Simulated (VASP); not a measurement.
# Ti14W (a cell with a defect) in VASP: single point with LDA

Aim: the single point of Ti14W (a cell with a defect) with LDA.

Everything below comes from runs of VASP 6.6.1. Logs are shortened: lines on timing, memory, paths and dates and some standing lists are left out, and cuts for length are marked.

### Step 1. The cell of the first run

The cell holds a defect, 15 atoms: a = 5.879 Å, b = 5.879 Å, c = 9.297 Å, α = 90.00°, β = 90.00°, γ = 120.00°.

### Step 2. Single point, LDA

INCAR reads:

```
ALGO = Normal
EDIFF = 1E-6
ENCUT = 400
GGA = CA
GGA_COMPAT = F
ISIF = 2
ISMEAR = 1
LASPH = T
LCHARG = F
LREAL = F
LWAVE = F
NBANDS = 104
NELM = 120
PREC = Accurate
SIGMA = 0.1
```

KPOINTS reads:

```
k-points
0
Gamma
  4 4 2
```

POSCAR reads:

```
Ti14W
1.0
    5.8787149800      0.0000000600      0.0000000000
   -2.9393575400      5.0911164800      0.0000000000
    0.0000000000      0.0000000000      9.2970418700
Ti W
14 1
Direct
    0.1669339500      0.3393951500      0.1240304600
    0.3292566600      0.1766598000      0.8750415000
    0.1692738600      0.8426625900      0.1269191800
    0.3525117900      0.6756501400      0.3779809800
    0.1543128200      0.8616664400      0.6154892400
    0.3248979900      0.6717379200      0.8732878400
    0.6629359000      0.3368590300      0.1274864500
    0.8322599400      0.1553939100      0.3781578300
    0.6447481500      0.3523572900      0.6156890000
    0.8340800200      0.1812474400      0.8737026400
    0.6671108000      0.8392917800      0.1223666800
    0.8303540600      0.6774457100      0.3725556300
    0.6572809400      0.8507433300      0.6272420100
    0.8362530100      0.6697593200      0.8751970400
    0.1368482700      0.3702644800      0.6245426100
```

Potentials or basis: VASP PAW LDA potentials, release 64 (Ti_sv, W_sv).

Started as:

```
$ cat potpaw_LDA.64/Ti_sv/POTCAR potpaw_LDA.64/W_sv/POTCAR > POTCAR
$ mpirun -np 1 vasp_std > vasp.out
```

OUTCAR:

```text
EDIFF = 1E-6
   ENCUT = 400
   GGA = CA
   ISIF = 2
   ISMEAR = 1
   LASPH = T
   LREAL = F
   NELM = 120
   PREC = Accurate

 ion  position               nearest neighbor table
   1  0.167  0.339  0.124-   2 2.85  10 2.88   6 2.88   8 2.91   4 2.92
   2  0.329  0.177  0.875-   1 2.85   3 2.89   7 2.90   9 2.90   5 2.90  15 3.05
   3  0.169  0.843  0.127-  12 2.86   6 2.89  14 2.89   2 2.89   7 2.90
   4  0.353  0.676  0.378-  13 2.79  15 2.79  12 2.80   8 2.82  11 2.87   1 2.92
   5  0.154  0.862  0.615-  12 2.80  15 2.84   9 2.88  13 2.89   2 2.90  14 2.91  15 3.04
   6  0.325  0.672  0.873-  15 2.78  13 2.85  14 2.87   1 2.88  10 2.88   3 2.89  11 2.90
   7  0.663  0.337  0.127-  12 2.86  10 2.89  14 2.89   2 2.90   3 2.90
   8  0.832  0.155  0.378-  13 2.79  15 2.79  12 2.80   4 2.82  11 2.87   1 2.91
   9  0.645  0.352  0.616-  12 2.80  15 2.84   5 2.88  13 2.90   2 2.90  14 2.91  15 3.04
  10  0.834  0.181  0.874-  15 2.79  13 2.84  14 2.87   1 2.88   6 2.88   7 2.89  11 2.89
  11  0.667  0.839  0.122-  12 2.85   4 2.87   8 2.87  14 2.87  10 2.89   6 2.90
  12  0.830  0.677  0.373-   5 2.80   4 2.80   8 2.80   9 2.80  11 2.85   3 2.86   7 2.86
  13  0.657  0.851  0.627-   8 2.79   4 2.79  10 2.84   6 2.85   5 2.89   9 2.90  15 2.94  15 2.95

  14  0.836  0.670  0.875-  10 2.87   6 2.87  11 2.87   3 2.89   7 2.89   9 2.91   5 2.91
  15  0.137  0.370  0.625-   6 2.78   8 2.79  10 2.79   4 2.79   5 2.84   9 2.84  13 2.94  13 2.95
                             9 3.04   5 3.04   2 3.05

  LATTYP: Found a hexagonal cell.
 ALAT       =     5.8787149800
 C/A-ratio  =     1.5814751866

  Lattice vectors:

 A1 = (   5.8787149800,   0.0000000600,   0.0000000000)
 A2 = (  -2.9393575400,   5.0911164800,   0.0000000000)
 A3 = (   0.0000000000,   0.0000000000,   9.2970418700)

Analysis of symmetry for initial positions (statically):
=====================================================================
 Subroutine PRICEL returns:
 Original cell was already a primitive cell.

 Routine SETGRP: Setting up the symmetry group for a
 hexagonal supercell.

 Subroutine GETGRP returns: Found  1 space group operations
 (whereof  1 operations were pure point group operations)
 out of a pool of 24 trial point group operations.

The static configuration has the point symmetry C_1 .

Analysis of symmetry for dynamics (positions and initial velocities):
=====================================================================
 Subroutine PRICEL returns:
 Original cell was already a primitive cell.

 Routine SETGRP: Setting up the symmetry group for a
 hexagonal supercell.

 Subroutine GETGRP returns: Found  1 space group operations
 (whereof  1 operations were pure point group operations)
 out of a pool of 24 trial point group operations.

The dynamic configuration has the point symmetry C_1 .

 Subroutine INISYM returns: Found  1 space group operations
 (whereof  1 operations are pure point group operations),
 and found     1 'primitive' translations

----------------------------------------------------------------------------------------

                                     Primitive cell

  volume of cell :     278.2532

  direct lattice vectors                    reciprocal lattice vectors
     5.878714980  0.000000060  0.000000000     0.170105201  0.098210286  0.000000000
    -2.939357540  5.091116480  0.000000000    -0.000000002  0.196420569  0.000000000
     0.000000000  0.000000000  9.297041870     0.000000000  0.000000000  0.107561095

  length of vectors
     5.878714980  5.878714975  9.297041870     0.196420569  0.196420569  0.107561095

  position of ions in fractional coordinates (direct lattice)
     0.166933950  0.339395150  0.124030460
     0.329256660  0.176659800  0.875041500
     0.169273860  0.842662590  0.126919180
     0.352511790  0.675650140  0.377980980
     0.154312820  0.861666440  0.615489240
     0.324897990  0.671737920  0.873287840
     0.662935900  0.336859030  0.127486450
     0.832259940  0.155393910  0.378157830
     0.644748150  0.352357290  0.615689000
     0.834080020  0.181247440  0.873702640
     0.667110800  0.839291780  0.122366680
[... 34 lines left out ...]
     0.042526300  0.024552571  0.000000000     0.250000000  0.000000000  0.000000000
    -0.000000001  0.049105142  0.000000000     0.000000000  0.250000000  0.000000000
     0.000000000  0.000000000  0.053780547     0.000000000  0.000000000  0.500000000

  Length of vectors
     0.049105142  0.049105142  0.053780547

  Shift w.r.t. Gamma in fractional coordinates (k-lattice)
     0.000000000  0.000000000  0.000000000

 Subroutine IBZKPT returns following result:
 ===========================================

 Found     20 irreducible k-points:

 Following reciprocal coordinates:
            Coordinates               Weight
  0.000000  0.000000  0.000000      1.000000
  0.250000  0.000000  0.000000      2.000000
  0.000000  0.250000  0.000000      2.000000
 -0.250000  0.250000  0.000000      2.000000
  0.500000  0.000000  0.000000      1.000000
  0.000000  0.500000  0.000000      1.000000
[... 12 lines left out ...]
 -0.250000  0.500000  0.500000      2.000000
  0.500000  0.250000  0.500000      2.000000
   k-points           NKPTS =     20   k-points in BZ     NKDIM =     20   number of bands    NBANDS=    104
   number of dos      NEDOS =    301   number of ions     NIONS =     15
   total plane-waves  NPLWV = 102400
   dimension x,y,z NGX =    40 NGY =   40 NGZ =   64
   dimension x,y,z NGXF=    80 NGYF=   80 NGZF=  128
   ions per type =              14   1
   NGX,Y,Z   is equivalent  to a cutoff of  11.31, 11.31, 11.44 a.u.
   NGXF,Y,Z  is equivalent  to a cutoff of  22.62, 22.62, 22.89 a.u.
 SYSTEM =  unknown system
   PREC   = accura    normal or accurate (medium, high low for compatibility)
   ISTART =      0    job   : 0-new  1-cont  2-samecut
   ICHARG =      2    charge: 1-file 2-atom 10-const
   ISPIN  =      1    spin polarized calculation?
   LNONCOLLINEAR =      F non collinear calculations
   LSORBIT =      F    spin-orbit coupling
   LASPH  =      T    aspherical Exc in radial PAW
   ENCUT  =  400.0 eV  29.40 Ry    5.42 a.u.   9.59  9.59 15.16*2*pi/ulx,y,z
   NELM   =    120;   NELMIN=  2; NELMDL= -5     # of ELM steps
   EDIFF  = 0.1E-05   stopping-criterion for ELM
   LREAL  =      F    real-space projection
   EDIFFG = 0.1E-04   stopping-criterion for IOM
   NSW    =      0    number of steps for IOM
   IBRION =     -1    ionic relax: 0-MD 1-quasi-New 2-CG
   NFREE  =      0    steps in history (QN), initial steepest desc. (CG)
   ISIF   =      2    stress and relaxation
   ISYM   =      2    0-nonsym 1-usesym 2-fastsym
   POTIM  = 0.5000    time-step for ionic-motion
   TEBEG  =    0.0;   TEEND  =   0.0 temperature during run
   PSTRESS=    0.0 pullay stress
   NELECT =     182.0000    total number of electrons
   NUPDOWN=      -1.0000    fix difference up-down
   EMIN   =  10.00;   EMAX   =-10.00  energy-range for DOS
   EFERMI =   0.00;   METHOD = LEGACY
   ISMEAR =     1;   SIGMA  =   0.10  broadening in eV -4-tet -1-fermi 0-gaus
   EFERMI_NEDOS =   21; number of points for ismear=-14 and -15
   IALGO  =     38    algorithm
   IMIX   =      4    mixing-type and parameters
     AMIX     =   0.40;   BMIX     =  1.00
     AMIX_MAG =   1.60;   BMIX_MAG =  1.00
  volume/ion in A,a.u.               =      18.55       125.18
  Fermi-wavevector in a.u.,A,eV,Ry     =   1.421080  2.685452 27.476538  2.019469
  Thomas-Fermi vector in A             =   2.541928
   LORBIT       =      0    0 simple, 1 ext, 2 COOP (PROOUT), +10 PAW based schemes
   GGA     = CA    functional components
   LHFCALC =     F    Hartree Fock is set to
   AEXX    =    0.0000 exact exchange contribution
   IVDW    =     0    specifies the selected vdW correction
   LEPSILON=     F    determine dielectric tensor
   LRPA    =     F    only Hartree local field effects (RPA)
 non-spin polarized calculation
 Methfessel and Paxton  Order N= 1 SIGMA  =   0.10
  energy-cutoff  :      400.00
  volume of cell :      278.25
 maximum number of plane-waves:      5107
 NGX is ok and might be reduce to    40
   NGX = 19   NGY = 19   NGZ = 31

 number of electron     182.0000012 magnetization

 Free energy of the ion-electron system (eV)
  ---------------------------------------------------
  ext. energy  EPLUGINS =         0.00000000
  ---------------------------------------------------
  free energy    TOTEN  =      -130.07214825 eV

  energy without entropy =     -130.08559283  energy(sigma->0) =     -130.07662978

 E-fermi :   7.3729     XC(G=0): -11.5072

 val. band max:        7.3563270004   @ k =   0.5000   0.5000   0.5000
 cond. band min:       7.3872848745   @ k =   0.2500   0.2500   0.0000
 fundamental gap:      0.0309578741
 Fermi energy:         7.3729240624

 k-point     1 :       0.0000    0.0000    0.0000
  band No.  band energies     occupation
      1     -65.7468      2.00000
      2     -48.7674      2.00000
      3     -48.7278      2.00000
      4     -48.6957      2.00000
      5     -48.6866      2.00000
      6     -48.6689      2.00000
[... 2109 lines left out ...]
    102       8.0503     -0.00000
    103       8.0922     -0.00000
 [bands above 103 left out]

------------------------ aborting loop because EDIFF is reached ----------------------------------------

  FORCE on cell =-STRESS in cart. coord.  units (eV):
  Direction    XX          YY          ZZ          XY          YZ          ZX
  --------------------------------------------------------------------------------------
  -------------------------------------------------------------------------------------
  Total      -21.1100684    -20.5252716    -22.0278376      0.5109996      0.4478418     -0.7731186
  in kB     -121.5514083   -118.1841586   -126.8359075      2.9423270      2.5786655     -4.4516036
  external PRESSURE =    -122.1904915 kB  Pullay stress =       0.0000000 kB

 VOLUME and BASIS-vectors are now :
 -----------------------------------------------------------------------------
  energy-cutoff  :      400.00
  volume of cell :      278.25
      direct lattice vectors                 reciprocal lattice vectors
     5.878714980  0.000000060  0.000000000     0.170105201  0.098210286  0.000000000
    -2.939357540  5.091116480  0.000000000    -0.000000002  0.196420569  0.000000000
     0.000000000  0.000000000  9.297041870     0.000000000  0.000000000  0.107561095

 POSITION                                       TOTAL-FORCE (eV/Angst)
 -----------------------------------------------------------------------------------
     -0.01625      1.72790      1.15312        -0.046839      0.027482     -0.105443
      1.41634      0.89940      8.13530        -0.005179      0.002175      0.005599
     -1.48177      4.29009      1.17997        -0.006689     -0.064976     -0.097514
      0.08634      3.43981      3.51410         0.084833      0.018441      0.080903
     -1.62558      4.38684      5.72223        -0.014494     -0.120317      0.081626
     -0.06450      3.41990      8.11899        -0.031710     -0.062699     -0.051917
      2.90706      1.71499      1.18525         0.057517      0.039148     -0.102408
      4.43586      0.79113      3.51575         0.022353     -0.085650      0.080216
      2.75459      1.79389      5.72409         0.099686      0.083319      0.075730
      4.37057      0.92275      8.12285         0.042122      0.065538     -0.053718
      1.45478      4.27293      1.13765         0.012214     -0.005926      0.044361
      2.89016      3.44896      3.46367        -0.069430      0.031066      0.024478
      1.36333      4.33123      5.83150        -0.009755     -0.000629     -0.056407
      2.94743      3.40982      8.13674         0.031583     -0.019614      0.010566
     -0.28385      1.88506      5.80640        -0.166212      0.092642      0.063928
 -----------------------------------------------------------------------------------
    total drift:                               -0.002664      0.000395      0.001161

  FREE ENERGIE OF THE ION-ELECTRON SYSTEM (eV)
  ---------------------------------------------------
  free  energy   TOTEN  =      -130.0721482480 eV

  energy  without entropy=     -130.0855928316  energy(sigma->0) =     -130.07662978
```

It took 10 min on 1 thread of Intel Xeon Platinum 8488C (Sapphire Rapids), shared host; peak memory 0.42 GiB.

What came out:

| Item | Value |
| --- | --- |
| Free energy | -130.0721 eV |
| Pressure | -12.2 GPa |
| Largest force | 0.201 eV/Å |
| Band gap on the k mesh | zero (bands 91 and 92 overlap by 0.57 eV) |

Forces on the atoms (eV/Å):
```
Ti  -0.047  0.027 -0.105
Ti  -0.005  0.002  0.006
Ti  -0.007 -0.065 -0.098
Ti   0.085  0.018  0.081
Ti  -0.014 -0.120  0.082
Ti  -0.032 -0.063 -0.052
Ti   0.058  0.039 -0.102
Ti   0.022 -0.086  0.080
Ti   0.100  0.083  0.076
Ti   0.042  0.066 -0.054
Ti   0.012 -0.006  0.044
Ti  -0.069  0.031  0.024
Ti  -0.010 -0.001 -0.056
Ti   0.032 -0.020  0.011
W   -0.166  0.093  0.064
```

Stress tensor (GPa, compression positive):
```
-12.16   0.29  -0.45
  0.29 -11.82   0.26
 -0.45   0.26 -12.68
```

Caveat: spin-orbit coupling is left out, which moves the levels of the heavy elements.

The gap in the log of VASP goes by the Fermi energy; the results here count the filled bands.